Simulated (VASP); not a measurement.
# H5CF in VASP: notebook, part 2 of 2

VASP 6.6.1. The steps go on from the part before.

## Step 3: Single point, PBE+D3(BJ)

This run uses another cell than the first one, of 13.16 Å³/atom.

The input, INCAR:

```
PREC = Accurate
ENCUT = 520
EDIFF = 1E-7
ISMEAR = -1
SIGMA = 0.02
LREAL = Auto
LASPH = T
NELM = 60
ALGO = Normal
ISIF = 2
LWAVE = F
LCHARG = F
GGA = PE
IVDW = 12
NBANDS = 63
```

The input, KPOINTS:

```
regular mesh
0
Gamma
  1 1 1
```

The input, POSCAR:

```
H5CF
1.0
    7.6773530000      0.0000000000      0.0000000000
    0.0000000000      7.7287000000      0.0000000000
    0.0000000000      0.0000000000      7.7615290000
C H F
5 25 5
Direct
    0.4002030387      0.0970538383      0.5979878449
    0.1438256128      0.6686894303      0.2785275942
    0.5495513883      0.9646512350      0.1909159909
    0.9498195537      0.2346966501      0.7171267414
    1.0496326012      0.1838730964      0.1879268891
    0.2695720778      0.1321826439      0.5600958265
    0.5023997203      0.1739361083      0.5447766800
    0.4338865231     -0.0297592092      0.5542206954
    0.4083178147      0.0939226519      0.7402407438
    0.1253557053      0.5958052454      0.3942006788
    0.1841780624      0.8010790948      0.3159557865
    0.0262981265      0.6687153079      0.2049467315
    0.2440815213      0.6111894627      0.1967782379
    0.5348848750      1.0803886811      0.2684909120
    0.6453786872      0.8722553599      0.2462787938
    0.5838861389      0.9995083261      0.0628742095
    0.4193242124      0.8940183990      0.1824253958
    1.0926682673      0.2445818831      0.7525450204
    0.8619507270      0.2107987113      0.8237036800
    0.9465501977      0.1252733319      0.6316796600
    0.9044132789      0.3441329072      0.6440870091
    1.0652890391      0.3192386818      0.1447910586
    1.1788959033      0.1310569695      0.2383422132
    0.9945615370      0.1100443800      0.0761963268
    0.9447787538      0.1789692963      0.2884998561
    0.1301750747      0.6247493110      0.7424825701
    0.6468114727      0.5296880459      0.1553946394
    0.8942405019      0.7540466055      0.7724251240
    0.3674183016      0.5720755108      0.8717096850
    0.6137141278      0.7114133037     -0.1299615063
    0.0517105310      0.7040899504      0.6801366071
    0.6035674014      0.4811029022      0.2557099252
    0.7829651704      0.8130862888      0.7665371089
    0.2616005803      0.5220153454      0.8322973476
    0.5648170665      0.6406510797     -0.0392061925
```

Potentials or basis: VASP PAW PBE potentials, release 64 (C, H, F).

Launch:

```console
$ cat potpaw_PBE.64/C/POTCAR potpaw_PBE.64/H/POTCAR potpaw_PBE.64/F/POTCAR > POTCAR
$ mpirun -np 1 vasp_gam > vasp.out
```

It took 44 s on 1 thread of Intel Xeon 8481C, shared host; peak memory 0.51 GiB.

The run converged. Its results:

| Item | Value |
| --- | --- |
| Free energy | -161.3995 eV |
| Pressure | 0.3 GPa |
| Largest force | 2.069 eV/Å |
| Band gap on the k mesh | 6.53 eV |
| Dispersion energy per atom | -0.024 eV |

Forces on the atoms (eV/Å):
```
C    0.038 -0.430  1.219
C    0.994  0.762 -0.145
C   -1.262 -1.508  0.642
C    1.358 -0.191  0.107
C   -0.230 -0.351  0.123
H   -0.210  0.197 -0.341
H    0.393  1.075 -0.235
H   -0.174 -1.094 -0.317
H    0.003  0.222 -0.244
H   -0.048 -0.592  0.562
H   -0.257 -0.340 -0.234
H   -0.961  0.241 -0.384
H    0.243 -0.116  0.166
H    0.066  0.172  0.214
H   -0.251  0.492 -0.131
H    0.499  0.299 -1.042
H    1.084  0.656  0.203
H   -1.293  0.302  0.149
H    0.052 -0.027  0.435
H   -0.294 -0.687 -0.448
H   -0.014  0.684 -0.258
H    0.071 -0.299  0.189
H   -1.286  0.389 -0.556
H    0.695  0.145  0.563
H    0.758  0.088 -0.305
H   -0.021  0.344 -0.264
H    0.187  0.427 -0.787
H    0.228  0.083 -0.622
H    0.597  0.207  0.375
H    0.802  0.181  0.097
F    0.514 -0.474  0.377
F   -0.208 -0.526  0.960
F   -1.242  0.096  0.633
F   -0.271 -0.368 -0.054
F   -0.559 -0.062 -0.647
```

Stress tensor (GPa, compression positive):
```
-0.86 -0.17 -0.61
-0.17  0.78 -0.06
-0.61 -0.06  0.86
```

Levels at points of the mesh, in eV from the valence-band top:
```tsv
k point	band 37	band 38	band 39	band 40	band 41	band 42	band 43	band 44
(0.00, 0.00, 0.00)	-0.37	-0.20	-0.08	0.00	6.53	8.69	9.00	9.10
```

Caveat: the k points lie up to 0.82 Å⁻¹ apart; the atoms stand as in a frame of molecular dynamics.

## Step 4: Single point, PBE+D3(BJ)

This run uses another cell than the first one, of 13.86 Å³/atom.

The input, INCAR:

```
SYSTEM = H5CF
PREC = Accurate
ENCUT = 520
EDIFF = 1E-6
ISMEAR = -1
SIGMA = 0.02
LREAL = Auto
LASPH = .True.
NELM = 80
ALGO = Normal
ISIF = 2
LWAVE = .False.
LCHARG = .True.
GGA = PE
IVDW = 12
LELF = .True.
LVHAR = .True.
NBANDS = 63
```

The input, KPOINTS:

```
Automatic mesh
0
Gamma
  1 1 1
  0 0 0
```

The input, POSCAR:

```
H5CF
1.0
    7.8568280000      0.0000000000      0.0000000000
    0.0000000000      7.8568280000      0.0000000000
    0.0000000000      0.0000000000      7.8568280000
C H F
5 25 5
Direct
    0.3711039621      0.0220190642      0.6309671028
    0.0677881710      0.7385168671      0.1854565227
    0.6021004914      0.9989400303      0.1901148911
    0.9393994625      0.3219874484      0.6692395455
    0.9600948373      0.2316201907      0.2450098182
    0.4460069636      0.1018095343      0.5384488498
    0.4564182899     -0.0468891517      0.7249872340
    0.3106597217     -0.0775376526      0.5594624192
    0.2710763173      0.0862561838      0.7205452378
    0.1662884818      0.8097033561      0.2601686075
   -0.0255828434      0.6737579084      0.2664688600
    0.1239176930      0.6515988386      0.0962856766
    0.0054984022      0.8419173743      0.1193738745
    0.6601391809      1.0358887836      0.3179018301
    0.5208590541      0.8874191977      0.1971660828
    0.6977370511      0.9783082944      0.0941855925
    0.5239391775      1.1109190630      0.1470695298
    0.9887832596      0.3663692269      0.7894025426
    0.9675278624      0.1897330577      0.6511660940
    0.9971708684      0.3964577053      0.5648971824
    0.8058722935      0.3486648810      0.6631811209
    1.0897273047      0.2715854286      0.2753783079
    0.9115765294      0.1046351021      0.3098069603
    0.9518981452      0.2001316562      0.1104262433
    0.8683275235      0.3352752536      0.2620650471
    0.1409601941      0.6493969322      0.7729582473
    0.5900600090      0.5398870893      0.1800344872
    0.8924721274      0.7395350897      0.7352076436
    0.4087400157      0.5616515978      0.8611872374
    0.6758579926      0.6664267055     -0.1409092830
    0.0611569962      0.7063792156      0.6963242672
    0.5926310211      0.4995145624      0.2965573384
    0.7760256429      0.7776802547      0.7755928983
    0.2791584594      0.5424835570      0.8587562309
    0.5867635132      0.5770903983     -0.0864216450
```

Launch:

```console
$ cat potpaw_PBE.64/C/POTCAR potpaw_PBE.64/H/POTCAR potpaw_PBE.64/F/POTCAR > POTCAR
$ mpirun -np 1 vasp_gam > vasp.out
```

It took 65 s on 1 thread of Intel Xeon 8481C, shared host; peak memory 0.45 GiB.

It converged, with:

| Property | Result |
| --- | --- |
| Free energy | -161.4987 eV |
| Pressure | -1.3 GPa |
| Largest force | 2.430 eV/Å |
| Band gap on the k mesh | 6.43 eV |
| Dispersion energy per atom | -0.023 eV |

Forces on the atoms (eV/Å):
```
C    0.120  0.319  1.882
C    0.256  1.051  0.880
C   -0.434  1.489  0.854
C    0.528  0.991 -0.638
C   -1.083 -1.790  0.181
H   -0.624 -0.133  1.010
H   -0.202  0.636 -0.829
H   -0.575 -0.469 -0.443
H    1.276 -0.323 -1.611
H   -0.333 -0.833 -0.106
H    0.184  0.040  0.114
H    0.385 -0.436 -0.317
H   -0.499  0.189 -0.518
H   -0.528 -0.624 -1.186
H   -0.205 -0.240  0.277
H    0.624 -0.090 -0.269
H    0.337 -0.649  0.260
H    0.249  0.076  0.505
H    0.025 -0.739 -0.079
H    0.071 -0.245  0.273
H   -0.950 -0.127  0.044
H   -0.009 -0.208  0.268
H    1.039  2.143 -0.482
H    0.247 -0.029 -0.445
H    0.024 -0.094  0.416
H    0.402 -0.282  0.042
H    0.031 -0.446  1.061
H   -0.064  0.037  0.364
H   -1.141 -0.074  0.162
H   -0.844 -0.804  0.179
F   -0.106  0.223 -0.201
F   -0.027  0.475 -1.222
F   -0.101 -0.214  0.064
F    1.094  0.256 -0.127
F    0.832  0.926 -0.365
```

Stress tensor (GPa, compression positive):
```
-1.21 -0.55  0.36
-0.55 -1.23  0.87
 0.36  0.87 -1.47
```

Levels at points of the mesh, in eV from the valence-band top:
| k point | band 36 | band 37 | band 38 | band 39 | band 40 | band 41 | band 42 | band 43 | band 44 | band 45 |
| --- | --- | --- | --- | --- | --- | --- | --- | --- | --- | --- |
| (0.00, 0.00, 0.00) | -0.56 | -0.47 | -0.32 | -0.29 | 0.00 | 6.43 | 8.46 | 8.75 | 9.06 | 9.35 |

Caveat: the k points lie up to 0.80 Å⁻¹ apart.

## Step 5: Summary

```csv
cell,gap on the mesh (eV),pressure (GPa),largest force (eV/Å)
"a = 6.865, b = 7.159, c = 7.471 Å, 35 atoms, atomic positions A",6.34,0.6,2.50
"a = 7.677, b = 7.729, c = 7.762 Å, 35 atoms, atomic positions B",6.53,0.3,2.07
"a = 7.857 Å, 35 atoms, atomic positions C",6.43,-1.3,2.43
```

Alike in all rows: task single point; level PBE+D3(BJ); potentials or basis VASP PAW PBE potentials, release 64 (C, H, F); no spin polarisation; k mesh 1 × 1 × 1; cutoff (eV) 520; smearing fermi-dirac 0.02 eV.

Caveats: all runs use coarse meshes; the atoms stand as in a frame of molecular dynamics (at least some runs).

Total energies depend on the potentials used, so only differences within one code and one set of settings carry meaning.
